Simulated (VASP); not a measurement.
# Hf2Mg (P6/mmm) in VASP: a series of runs

Hf2Mg is run at these levels: PBE; tasks: single point, relaxation of cell and atoms.

All numbers are computed with VASP 6.6.1; they aren't measurements. Logs are shortened: lines on timing, memory, paths and dates and some standing lists are left out, and cuts for length are marked.

## (1) The cell of the first run

The structure is hexagonal, space group P6/mmm (No. 191). The conventional cell has a = 5.077 Å, b = 5.077 Å, c = 2.955 Å, α = 90.00°, β = 90.00°, γ = 120.00°. Within 3.9 Å of Mg (site symmetry 6/mmm) lie 2 Mg at 2.96 Å and 12 Hf at 3.28 Å. Within 3.9 Å of Hf (site symmetry -6m2) lie 5 Hf at 2.93 to 2.96 Å and 6 Mg at 3.28 Å.

## (2) Single point, PBE

Contents of INCAR:

```
PREC = Accurate ; ENCUT = 600
EDIFF = 1E-6 ; ISMEAR = 0
SIGMA = 0.1 ; LREAL = F
LASPH = T ; NELM = 120
ALGO = Normal ; ISIF = 2
LWAVE = F ; LCHARG = F
GGA = PE ; NBANDS = 18
GGA_COMPAT = F
```

Contents of KPOINTS:

```
Automatic mesh
0
Gamma
  6 6 6
```

Contents of POSCAR:

```
Hf2Mg
1.0
    5.0768825905      0.0000000000      0.0000000000
   -2.5384412953      4.3967092954      0.0000000000
    0.0000000000      0.0000000000      2.9552759928
Mg Hf
1 2
Direct
    0.0000000000      0.0000000000      0.0000000000
    0.3333333333      0.6666666667      0.5000000000
    0.6666666667      0.3333333333      0.5000000000
```

Potentials or basis: VASP PAW PBE potentials, release 64 (Mg, Hf_pv).

On the command line:

```bash
cat potpaw_PBE.64/Mg/POTCAR potpaw_PBE.64/Hf_pv/POTCAR > POTCAR
mpirun -np 1 vasp_std > vasp.out
```

OUTCAR:

```text
PREC = Accurate
   ENCUT = 600
   EDIFF = 1E-6
   ISMEAR = 0
   LREAL = F
   LASPH = T
   NELM = 120
   ISIF = 2
   GGA = PE

 ion  position               nearest neighbor table
   1  0.000  0.000  0.000-   2 3.28   3 3.28   2 3.28   3 3.28   3 3.28   3 3.28   2 3.28   2 3.28
                             3 3.28   3 3.28   2 3.28   2 3.28
   2  0.333  0.667  0.500-   3 2.93   3 2.93   3 2.93   1 3.28   1 3.28   1 3.28   1 3.28   1 3.28
                             1 3.28
   3  0.667  0.333  0.500-   2 2.93   2 2.93   2 2.93   1 3.28   1 3.28   1 3.28   1 3.28   1 3.28
                             1 3.28

  LATTYP: Found a hexagonal cell.
 ALAT       =     5.0768825905
 C/A-ratio  =     0.5821044588

  Lattice vectors:

 A1 = (   5.0768825905,   0.0000000000,   0.0000000000)
 A2 = (  -2.5384412953,   4.3967092954,   0.0000000000)
 A3 = (   0.0000000000,   0.0000000000,   2.9552759928)

Analysis of symmetry for initial positions (statically):
=====================================================================
 Subroutine PRICEL returns:
 Original cell was already a primitive cell.

 Routine SETGRP: Setting up the symmetry group for a
 hexagonal supercell.

 Subroutine GETGRP returns: Found 24 space group operations
 (whereof 24 operations were pure point group operations)
 out of a pool of 24 trial point group operations.

The static configuration has the point symmetry D_6h.

Analysis of symmetry for dynamics (positions and initial velocities):
=====================================================================
 Subroutine PRICEL returns:
 Original cell was already a primitive cell.

 Routine SETGRP: Setting up the symmetry group for a
 hexagonal supercell.

 Subroutine GETGRP returns: Found 24 space group operations
 (whereof 24 operations were pure point group operations)
 out of a pool of 24 trial point group operations.

The dynamic configuration has the point symmetry D_6h.

 Subroutine INISYM returns: Found 24 space group operations
 (whereof 24 operations are pure point group operations),
 and found     1 'primitive' translations

----------------------------------------------------------------------------------------

                                     Primitive cell

  volume of cell :      65.9664

  direct lattice vectors                    reciprocal lattice vectors
     5.076882591  0.000000000  0.000000000     0.196971268  0.113721414  0.000000000
    -2.538441295  4.396709295  0.000000000     0.000000000  0.227442829  0.000000000
     0.000000000  0.000000000  2.955275993     0.000000000  0.000000000  0.338377871

  length of vectors
     5.076882591  5.076882591  2.955275993     0.227442829  0.227442829  0.338377871

  position of ions in fractional coordinates (direct lattice)
     0.000000000  0.000000000  0.000000000
     0.333333333  0.666666667  0.500000000
     0.666666667  0.333333333  0.500000000

  ion indices of the primitive-cell ions
   primitive index   ion index
                 1           1
                 2           2
                 3           3

----------------------------------------------------------------------------------------

 KPOINTS: Automatic mesh

Automatic generation of k-mesh.
 Grid dimensions read from file:
 generate k-points for:    6    6    6

 Generating k-lattice:

  Cartesian coordinates                     Fractional coordinates (reciprocal lattice)
     0.032828545  0.018953569  0.000000000     0.166666667 -0.000000000  0.000000000
     0.000000000  0.037907138  0.000000000     0.000000000  0.166666667  0.000000000
     0.000000000  0.000000000  0.056396312     0.000000000  0.000000000  0.166666667

  Length of vectors
     0.037907138  0.037907138  0.056396312

  Shift w.r.t. Gamma in fractional coordinates (k-lattice)
     0.000000000  0.000000000  0.000000000

 Subroutine IBZKPT returns following result:
 ===========================================

 Found     28 irreducible k-points:

 Following reciprocal coordinates:
            Coordinates               Weight
  0.000000  0.000000  0.000000      1.000000
  0.166667 -0.000000  0.000000      6.000000
  0.333333 -0.000000  0.000000      6.000000
  0.500000 -0.000000  0.000000      3.000000
  0.166667  0.166667  0.000000      6.000000
  0.333333  0.166667  0.000000     12.000000
[... 16 lines left out ...]
  0.166667 -0.000000  0.500000      6.000000
  0.333333 -0.000000  0.500000      6.000000
 [... further k-points ...]
   k-points           NKPTS =     28   k-points in BZ     NKDIM =     28   number of bands    NBANDS=     18
   number of dos      NEDOS =    301   number of ions     NIONS =      3
   total plane-waves  NPLWV =  42336
   dimension x,y,z NGX =    42 NGY =   42 NGZ =   24
   dimension x,y,z NGXF=    84 NGYF=   84 NGZF=   48
   ions per type =               1   2
   NGX,Y,Z   is equivalent  to a cutoff of  13.75, 13.75, 13.50 a.u.
   NGXF,Y,Z  is equivalent  to a cutoff of  27.51, 27.51, 27.00 a.u.
[... 103 lines left out ...]
  band No.  band energies     occupation
      1     -26.8815      2.00000
      2     -26.6988      2.00000
      3     -26.4079      2.00000
      4     -26.2110      2.00000
      5     -26.1340      2.00000
      6     -26.0952      2.00000
[... 10 lines left out ...]
     17       8.5013      0.00000
     18       8.9622      0.00000

 k-point     5 :       0.1667    0.1667    0.0000
  band No.  band energies     occupation
      1     -26.8692      2.00000
      2     -26.7530      2.00000
      3     -26.3499      2.00000
      4     -26.2251      2.00000
      5     -26.1533      2.00000
      6     -26.0757      2.00000
[... 10 lines left out ...]
     17       8.9628      0.00000
     18       9.0496      0.00000

 k-point     6 :       0.3333    0.1667    0.0000
  band No.  band energies     occupation
      1     -26.8924      2.00000
      2     -26.6712      2.00000
      3     -26.4350      2.00000
      4     -26.2004      2.00000
      5     -26.1340      2.00000
      6     -26.0952      2.00000
[... 10 lines left out ...]
     17       8.7784      0.00000
     18       9.2255      0.00000

 k-point     7 :       0.3333    0.3333    0.0000
  band No.  band energies     occupation
      1     -26.9070      2.00000
      2     -26.5536      2.00000
      3     -26.5536      2.00000
      4     -26.1854      2.00000
      5     -26.1146      2.00000
      6     -26.1146      2.00000
[... 10 lines left out ...]
     17       8.3074      0.00000
     18       9.7614      0.00000

 k-point     8 :       0.0000    0.0000    0.1667
  band No.  band energies     occupation
      1     -26.8088      2.00000
      2     -26.8088      2.00000
      3     -26.3836      2.00000
      4     -26.2517      2.00000
      5     -26.2440      2.00000
      6     -26.2440      2.00000
[... 10 lines left out ...]
     17       8.1122      0.00000
     18       8.1122      0.00000
[... 229 lines left out ...]
     17       7.5904      0.00000
     18       9.5352      0.00000

 k-point    20 :       0.3333    0.1667    0.3333
  band No.  band energies     occupation
      1     -26.8144      2.00000
      2     -26.7330      2.00000
      3     -26.6808      2.00000
      4     -26.5988      2.00000
      5     -26.3715      2.00000
      6     -26.1453      2.00000
[... 10 lines left out ...]
     17       7.4222      0.00000
     18       7.9721      0.00000

 k-point    21 :       0.3333    0.3333    0.3333
  band No.  band energies     occupation
      1     -26.8280      2.00000
      2     -26.7067      2.00000
      3     -26.7067      2.00000
      4     -26.4859      2.00000
      5     -26.4859      2.00000
      6     -26.1311      2.00000
[... 10 lines left out ...]
     17       7.1213      0.00000
     18       7.4061      0.00000

 k-point    22 :       0.0000    0.0000    0.5000
  band No.  band energies     occupation
      1     -26.9778      2.00000
      2     -26.8058      2.00000
      3     -26.7336      2.00000
      4     -26.7336      2.00000
      5     -26.1853      2.00000
      6     -26.1853      2.00000
[... 10 lines left out ...]
     17       9.0011      0.00000
     18      11.8115      0.00000

 k-point    23 :       0.1667   -0.0000    0.5000
  band No.  band energies     occupation
      1     -26.9677      2.00000
      2     -26.8161      2.00000
      3     -26.7455      2.00000
      4     -26.7076      2.00000
      5     -26.2132      2.00000
      6     -26.1724      2.00000
[... 10 lines left out ...]
     17       9.8540      0.00000
     18      10.8947      0.00000

 k-point    24 :       0.3333   -0.0000    0.5000
  band No.  band energies     occupation
      1     -26.9416      2.00000
      2     -26.8424      2.00000
      3     -26.7678      2.00000
      4     -26.6441      2.00000
      5     -26.2805      2.00000
      6     -26.1481      2.00000
[... 10 lines left out ...]
     17       9.5896      0.00000
     18       9.8606      0.00000

 [... further k-points ...]

------------------------ aborting loop because EDIFF is reached ----------------------------------------

  FORCE on cell =-STRESS in cart. coord.  units (eV):
  Direction    XX          YY          ZZ          XY          YZ          ZX
  --------------------------------------------------------------------------------------
  -------------------------------------------------------------------------------------
  Total       -0.1375994     -0.1375994     -0.0570257      0.0000000      0.0000000      0.0000000
  in kB       -3.3419834     -3.3419834     -1.3850267      0.0000000      0.0000000      0.0000000
  external PRESSURE =      -2.6896645 kB  Pullay stress =       0.0000000 kB

 VOLUME and BASIS-vectors are now :
 -----------------------------------------------------------------------------
  energy-cutoff  :      600.00
  volume of cell :       65.97
      direct lattice vectors                 reciprocal lattice vectors
     5.076882591  0.000000000  0.000000000     0.196971268  0.113721414  0.000000000
    -2.538441295  4.396709295  0.000000000     0.000000000  0.227442829  0.000000000
     0.000000000  0.000000000  2.955275993     0.000000000  0.000000000  0.338377871

 POSITION                                       TOTAL-FORCE (eV/Angst)
 -----------------------------------------------------------------------------------
      0.00000      0.00000      0.00000         0.000000      0.000000      0.000000
     -0.00000      2.93114      1.47764        -0.000000      0.000000     -0.000000
      2.53844      1.46557      1.47764         0.000000      0.000000      0.000000
 -----------------------------------------------------------------------------------
    total drift:                                0.000000      0.000000     -0.000000

  FREE ENERGIE OF THE ION-ELECTRON SYSTEM (eV)
  ---------------------------------------------------
  free  energy   TOTEN  =       -20.4045175023 eV

  energy  without entropy=      -20.3825289761  energy(sigma->0) =      -20.39352324
```

Wall time 45 s (1 thread of Intel Xeon 8481C, shared host); peak memory 0.21 GiB.

What came out:

| Item | Value |
| --- | --- |
| Free energy | -20.4045 eV |
| Pressure | -0.3 GPa |
| Band gap on the k mesh | zero (bands 11 and 12 overlap by 1.00 eV) |

Stress tensor (GPa, compression positive):
```
-0.33  0.00  0.00
 0.00 -0.33  0.00
 0.00  0.00 -0.14
```

Caveat: spin-orbit coupling is left out, which moves the levels of the heavy elements.

## (3) Single point, PBE

Contents of INCAR:

```
SYSTEM = Hf2Mg
PREC     = Accurate       ! precision mode
ENCUT    = 600            ! plane-wave cutoff, eV
EDIFF    = 1E-6           ! SCF threshold, eV
ISMEAR   = 0              ! smearing method
SIGMA    = 0.1            ! smearing width, eV
LREAL    = .FALSE.        ! projectors in reciprocal space
LASPH    = .TRUE.         ! aspherical terms in the spheres
NELM     = 120            ! most SCF steps
ALGO     = Normal         ! electronic algorithm
ISIF     = 2              ! what is computed and relaxed
LWAVE    = .FALSE.        ! write WAVECAR
LCHARG   = .FALSE.        ! write CHGCAR
GGA      = PE             ! functional
NBANDS   = 18             ! bands
GGA_COMPAT= .FALSE.
```

Contents of KPOINTS:

```
regular mesh
0
G
  6 6 6
  0 0 0
```

Contents of POSCAR:

```
Hf2Mg
1.0
    5.0615327698      0.0000000000      0.0000000000
   -2.5307663849      4.3834159608      0.0000000000
    0.0000000000      0.0000000000      2.9693828538
Mg Hf
1 2
Direct
    0.0000000000      0.0000000000      0.0000000000
    0.3333333333      0.6666666667      0.5000000000
    0.6666666667      0.3333333333      0.5000000000
```

Potentials or basis: VASP PAW PBE potentials, release 64 (Mg, Hf_pv).

On the command line:

```bash
cat potpaw_PBE.64/Mg/POTCAR potpaw_PBE.64/Hf_pv/POTCAR > POTCAR
mpirun -np 1 vasp_std > vasp.out
```

Wall time 22 s (1 thread of Intel Xeon 8481C, shared host); peak memory 0.21 GiB.

It converged, with:

| Item | Value |
| --- | --- |
| Free energy | -20.4047 eV |
| Pressure | -0.2 GPa |
| Band gap on the k mesh | zero (bands 11 and 12 overlap by 1.05 eV) |

Stress tensor (GPa, compression positive):
```
-0.12  0.00  0.00
 0.00 -0.12  0.00
 0.00  0.00 -0.25
```

Levels at points of the mesh, in eV from the Fermi level:
| k point | band 7 | band 8 | band 9 | band 10 | band 11 | band 12 | band 13 | band 14 | band 15 | band 16 |
| --- | --- | --- | --- | --- | --- | --- | --- | --- | --- | --- |
| (0.00, 0.00, 0.00) | -6.90 | -1.49 | -1.26 | -1.26 | -0.87 | 0.41 | 0.41 | 3.32 | 3.59 | 3.59 |
| (0.50, 0.00, 0.00) | -4.76 | -4.38 | -2.62 | -0.70 | -0.49 | -0.09 | 0.36 | 2.99 | 3.28 | 3.67 |
| (0.00, 0.00, 0.50) | -3.39 | -1.50 | -1.50 | -1.25 | 0.77 | 0.77 | 0.94 | 0.94 | 2.04 | 2.04 |
| (0.50, 0.00, 0.50) | -2.57 | -2.17 | -1.12 | -1.10 | -0.82 | 0.28 | 0.57 | 2.38 | 4.27 | 4.46 |

Caveat: spin-orbit coupling is left out, which moves the levels of the heavy elements.

## (4) Single point, PBE

This run uses another cell than the first one, of 21.92 Å³/atom.

Contents of INCAR:

```
SYSTEM = Hf2Mg
PREC = Accurate
ENCUT = 600
EDIFF = 1E-6
ISMEAR = 0
SIGMA = 0.1
LREAL = .FALSE.
LASPH = .TRUE.
NELM = 120
ALGO = Normal
ISIF = 2
LWAVE = .FALSE.
LCHARG = .FALSE.
GGA = PE
NBANDS = 18
GGA_COMPAT = .FALSE.
```

Contents of KPOINTS:

```
regular mesh
0
G
  12 12 16
  0 0 0
```

Contents of POSCAR:

```
Hf2Mg
1.0
    5.0504804300      0.0000000000      0.0000000000
   -2.5252402150      4.3738443537      0.0000000000
    0.0000000000      0.0000000000      2.9771528556
Mg Hf
1 2
Direct
    0.0000000000      0.0000000000      0.0000000000
    0.3333333333      0.6666666667      0.5000000000
    0.6666666667      0.3333333333      0.5000000000
```

On the command line:

```bash
cat potpaw_PBE.64/Mg/POTCAR potpaw_PBE.64/Hf_pv/POTCAR > POTCAR
mpirun -np 1 vasp_std > vasp.out
```

It took 1.9 min on 1 thread of Intel Xeon 8481C, shared host; peak memory 0.38 GiB.

Results (log left out):

* Free energy: -20.4311 eV
* Pressure: -0.3 GPa
* Band gap on the k mesh: zero (bands 11 and 12 overlap by 1.08 eV)

Levels at points of the mesh, in eV from the Fermi level:
| k point | band 7 | band 8 | band 9 | band 10 | band 11 | band 12 | band 13 | band 14 | band 15 | band 16 |
| --- | --- | --- | --- | --- | --- | --- | --- | --- | --- | --- |
| (0.00, 0.00, 0.00) | -6.90 | -1.47 | -1.25 | -1.25 | -0.81 | 0.43 | 0.43 | 3.37 | 3.56 | 3.56 |
| (0.50, 0.00, 0.00) | -4.75 | -4.36 | -2.60 | -0.69 | -0.45 | -0.05 | 0.39 | 3.02 | 3.24 | 3.64 |
| (0.00, 0.00, 0.50) | -3.40 | -1.48 | -1.48 | -1.27 | 0.80 | 0.80 | 0.93 | 0.93 | 2.04 | 2.04 |
| (0.50, 0.00, 0.50) | -2.57 | -2.16 | -1.13 | -1.10 | -0.81 | 0.27 | 0.56 | 2.43 | 4.31 | 4.48 |

Caveat: spin-orbit coupling is left out, which moves the levels of the heavy elements.

## (5) Relaxation of cell and atoms, PBE

This run uses another cell than the first one, of 18.06 Å³/atom.

Contents of INCAR:

```
SYSTEM = Hf2Mg
PREC = Accurate
ENCUT = 600
EDIFF = 1E-7
ISMEAR = 0
SIGMA = 0.1
LREAL = .FALSE.
LASPH = .TRUE.
NELM = 120
ALGO = Normal
ISIF = 3
LWAVE = .FALSE.
LCHARG = .FALSE.
GGA = PE
IBRION = 2
NSW = 90
EDIFFG = -0.04
GGA_COMPAT = .FALSE.
NELMIN = 4
```

Contents of KPOINTS:

```
regular mesh
0
G
  6 6 4
  0 0 0
```

Contents of POSCAR:

```
Hf2Mg
1.0
    3.8695607482      0.0000000000      0.0000000000
   -1.9347803741      3.3511379095      0.0000000000
    0.0000000000      0.0000000000      4.1780971534
Mg Hf
1 2
Direct
    0.0000000000      0.0000000000      0.0000000000
    0.3333333333      0.6666666667      0.5000000000
    0.6666666667      0.3333333333      0.5000000000
```

On the command line:

```bash
cat potpaw_PBE.64/Mg/POTCAR potpaw_PBE.64/Hf_pv/POTCAR > POTCAR
mpirun -np 1 vasp_std > vasp.out
```

Run time: 2.9 min. Hardware: 1 thread of Intel Xeon 8481C, shared host; peak memory 0.21 GiB.

The run converged. Its results:

| Quantity | Value |
| --- | --- |
| Free energy | -20.5490 eV |
| Relaxed volume | 21.67 Å³/atom |
| Relaxed cell | a = 5.057 Å, b = 5.057 Å, c = 2.936 Å, α = 90.00°, β = 90.00°, γ = 120.00° |
| Space group after relaxing (to 0.1 Å) | P6/mmm (No. 191) |
| Pressure after relaxing | 0.0 GPa |
| Band gap on the k mesh | zero (bands 11 and 12 overlap by 0.93 eV) |

Final structure:
```
Mg Hf
1.0
     5.05668    0.00000    0.00000
    -2.52834    4.37921    0.00000
     0.00000    0.00000    2.93617
Mg Hf
1 2
Cartesian
  0.0000 0.0000 0.0000
  0.0000 2.9195 1.4681
  2.5283 1.4597 1.4681
```

Levels at points of the mesh, in eV from the Fermi level:
| k point | band 8 | band 9 | band 10 | band 11 | band 12 | band 13 | band 14 | band 15 |
| --- | --- | --- | --- | --- | --- | --- | --- | --- |
| (0.00, 0.00, 0.00) | -1.57 | -1.31 | -1.31 | -0.98 | 0.40 | 0.40 | 3.31 | 4.98 |
| (0.50, 0.00, 0.00) | -4.43 | -2.68 | -0.74 | -0.56 | -0.15 | 0.35 | 2.97 | 4.66 |
| (0.00, 0.00, 0.50) | -1.59 | -1.59 | -1.19 | 0.70 | 0.70 | 0.98 | 0.98 | 2.10 |
| (0.50, 0.00, 0.50) | -2.25 | -1.09 | -1.04 | -0.84 | 0.33 | 0.62 | 2.30 | 4.28 |

Caveat: the k points lie up to 0.53 Å⁻¹ apart in the final cell, too coarse for converged energies and pressures of a metal; the volume moved by over 15 % at a fixed basis, so the end points are rough; spin-orbit coupling is left out, which moves the levels of the heavy elements.

## (6) The runs side by side

| task | cell | k mesh | gap on the mesh (eV) | pressure (GPa) |
| --- | --- | --- | --- | --- |
| single point | a = 5.077, b = 5.077, c = 2.955 Å, angles 90.0, 90.0, 120.0°, 3 atoms | 6 × 6 × 6 | none | -0.3 |
| single point | a = 5.062, b = 5.062, c = 2.969 Å, angles 90.0, 90.0, 120.0°, 3 atoms | 6 × 6 × 6 | none | -0.2 |
| single point | a = 5.050, b = 5.050, c = 2.977 Å, angles 90.0, 90.0, 120.0°, 3 atoms | 12 × 12 × 16 | none | -0.3 |
| relaxation of cell and atoms | relaxed from a = 3.870, b = 3.870, c = 4.178 Å, angles 90.0, 90.0, 120.0°, 3 atoms | 6 × 6 × 4 | none | 0.0 |

Alike in all rows: level PBE; potentials or basis VASP PAW PBE potentials, release 64 (Mg, Hf_pv); no spin polarisation; cutoff (eV) 600; smearing gaussian 0.1 eV.

Caveats: some runs use coarse meshes; spin-orbit coupling is left out, which moves the levels of the heavy elements; the volume moved by over 15 % at a fixed basis, so the end points are rough (at least some runs).

Absolute energies hang on the potentials; compare differences alone.
